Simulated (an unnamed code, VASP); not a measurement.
Ge: VASP beside the unnamed code

Contents of INCAR:

```
SYSTEM = Ge
PREC     = Accurate       ! precision mode
ENCUT    = 600            ! plane-wave cutoff, eV
EDIFF    = 1E-7           ! SCF threshold, eV
ISMEAR   = 0              ! smearing method
SIGMA    = 0.1            ! smearing width, eV
LREAL    = .FALSE.        ! projectors in reciprocal space
LASPH    = .TRUE.         ! aspherical terms in the spheres
NELM     = 80             ! most SCF steps
ALGO     = Normal         ! electronic algorithm
ISIF     = 3              ! what is computed and relaxed
LWAVE    = .FALSE.        ! write WAVECAR
LCHARG   = .FALSE.        ! write CHGCAR
GGA      = PE             ! functional
IBRION   = 2              ! ionic algorithm
NSW      = 100            ! ionic steps
EDIFFG   = -0.01          ! ionic threshold
```

File KPOINTS:

```
Automatic mesh
0
G
  22 22 22
  0 0 0
```

File POSCAR:

```
Ge
1.0
    0.0000000000      2.2823871100      2.4699523400
    1.8141694800      0.0000000000      2.4699523400
    1.8141694800      2.2823871100      0.0000000000
Ge
1
Direct
    0.0000000000      0.0000000000      0.0000000000
```

Input for the unnamed code:

```yaml
crystal:
  lattice:
    - [0.0, 2.28238711, 2.46995234]
    - [1.81416948, 0.0, 2.46995234]
    - [1.81416948, 2.28238711, 0.0]
  atoms:
    - { symbol: Ge, position: [0.0, 0.0, 0.0] }
basis:
  ecutwfc: 420
kpoints:
  mp_grid: { grid: [22, 22, 22] }
hamiltonian:
  xc: pbe
scf:
  occupations: { method: gaussian, width: 0.1 }
output:
  forces: true
  stress: true
  eigenvalues: true
relax:
  adjacent_minimum: "off"
  f_tol: 0.01
  max_steps: 80
  cell: { stress_tol: 0.05 }
```

Alike in both runs: task relaxation of cell and atoms; functional PBE; k mesh 22 × 22 × 22; occupations gaussian, width 0.1 eV; no spin polarisation.

|  | VASP | unnamed code |
| --- | --- | --- |
| version | VASP 6.6.1 | unnamed code |
| potentials or method | VASP PAW PBE potentials, release 64 (Ge_d) | scalar-relativistic, plane waves, PAW |
| plane-wave cutoff (eV) | 600 | 420 |
| valence electrons in the cell | 14 | 14 |

|  | VASP | unnamed code | unnamed code less VASP |
| --- | --- | --- | --- |
| gap on the k mesh at the Fermi level, each at its own relaxed structure (eV) | none | none | - |
| relaxed volume (Å³/atom) | 19.37 | 19.36 | -0.010 |
| relaxed length of the cell vector where the two differ most in proportion (Å) | 3.207 | 3.204 | -0.0028 |

A gap of «none» marks a metal or a gap that the smearing closes.

Run times:

- unnamed code: 193 s of wall time on 1 thread of an Arm Neoverse V2, started by `dft run input.yaml --threads 1 --pin off --max-ram 2048MiB --backend cpu --events-out ev --progress --plain --runs-dir out`.

Each time is that of a single run on a shared host, so it is rough. The unnamed code's time covers its whole relaxation, of 11 steps. The unnamed code was a development build. These times show the scale of the cost.
